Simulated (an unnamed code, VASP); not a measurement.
## Two plane-wave programs on MgMoH4

Contents of INCAR:

```
  PREC = Accurate
  ENCUT = 520
  EDIFF = 1E-7
  ISMEAR = 0
  SIGMA = 0.1
  LREAL = False
  LASPH = True
  NELM = 150
  ALGO = Normal
  ISIF = 2
  LWAVE = False
  LCHARG = True
  ISPIN = 2
  MAGMOM = 0 0 0 0 0 1
  LORBIT = 11
  LMAXMIX = 4
  GGA = PE
  LELF = True
  LVHAR = True
  NBANDS = 23
```

Contents of KPOINTS:

```
regular mesh
0
Gamma
  6 6 4
```

POSCAR

```
MgMoH4
1.0
    3.1843089308      0.0000000000      0.0000000000
    0.0000000000      3.1843089308      0.0000000000
    0.0000000000      0.0000000000      4.5347099414
Mg H Mo
1 4 1
Direct
    0.5000000000      0.5000000000      0.5000000000
    0.5000000000      0.0000000000      0.2254963085
    0.0000000000      0.5000000000      0.7745036915
    0.5000000000      0.0000000000      0.7745036915
    0.0000000000      0.5000000000      0.2254963085
    0.0000000000      0.0000000000      0.0000000000
```

Input for the unnamed code:

```yaml
crystal:
  lattice:
    - [3.1843089308, 0.0, 0.0]
    - [0.0, 3.1843089308, 0.0]
    - [0.0, 0.0, 4.5347099414]
  atoms:
    - { symbol: Mg, position: [0.5, 0.5, 0.5] }
    - { symbol: H, position: [0.5, 0.0, 0.2254963085] }
    - { symbol: H, position: [0.0, 0.5, 0.7745036915] }
    - { symbol: H, position: [0.5, 0.0, 0.7745036915] }
    - { symbol: H, position: [0.0, 0.5, 0.2254963085] }
    - { symbol: Mo, position: [0.0, 0.0, 0.0], spin: 1.0 }
basis:
  ecutwfc: 420
kpoints:
  mp_grid: { grid: [6, 6, 4] }
hamiltonian:
  xc: pbe
scf:
  occupations: { method: gaussian, width: 0.1 }
  lower_state_search: "off"
output:
  forces: true
  stress: true
  eigenvalues: true
  populations: true
magnetization:
  spin_polarized: true
```

Alike in both runs: task single point; functional PBE; k mesh 6 × 6 × 4; occupations gaussian, width 0.1 eV; collinear spin.

```csv
,VASP,unnamed code
version,VASP 6.6.1,unnamed code
potentials or method,"VASP PAW PBE potentials, release 64 (Mg, H, Mo_sv)","scalar-relativistic, plane waves, PAW"
plane-wave cutoff (eV),520,420
valence electrons in the cell,20,28
```

VASP gave:

* gap on the k mesh at the Fermi level (eV): none
* pressure (GPa): -0.1
* traceless stress, the component that is largest in VASP (GPa): 0.18
* rms of the force components (eV/Å): 0.006
* net moment per atom (μB): 0.09
* size of the moment on the site where the two differ most (μB): 0.51

**Question.** Estimate the unnamed code's values.

**Answer.** gap on the k mesh at the Fermi level (eV): none; pressure (GPa): 0.2; traceless stress, the component that is largest in VASP (GPa): 0.23; rms of the force components (eV/Å): 0.001; net moment per atom (μB): 0.09; size of the moment on the site where the two differ most (μB): 0.27.

Site moments also hang on the region over which each program counts them. Atom by atom the forces differ by 0.005 eV/Å (rms over components). A gap of «none» marks a metal or a gap that the smearing closes. VASP's potentials hold 20 valence electrons a cell and the unnamed code's 28, so a difference there can come from the potentials and not from the codes.

Cost of the runs:

- unnamed code: 4.5 s of wall time on 1 thread of an Arm Neoverse V2, started by `dft run input.yaml --threads 1 --pin off --max-ram 2048MiB --backend cpu --events-out ev --progress --plain --runs-dir out`.

Each time is that of a single run on a host shared with other jobs, which can slow it. A time includes anything else that the run computed. The unnamed code was a development build. These times show the scale of the cost.
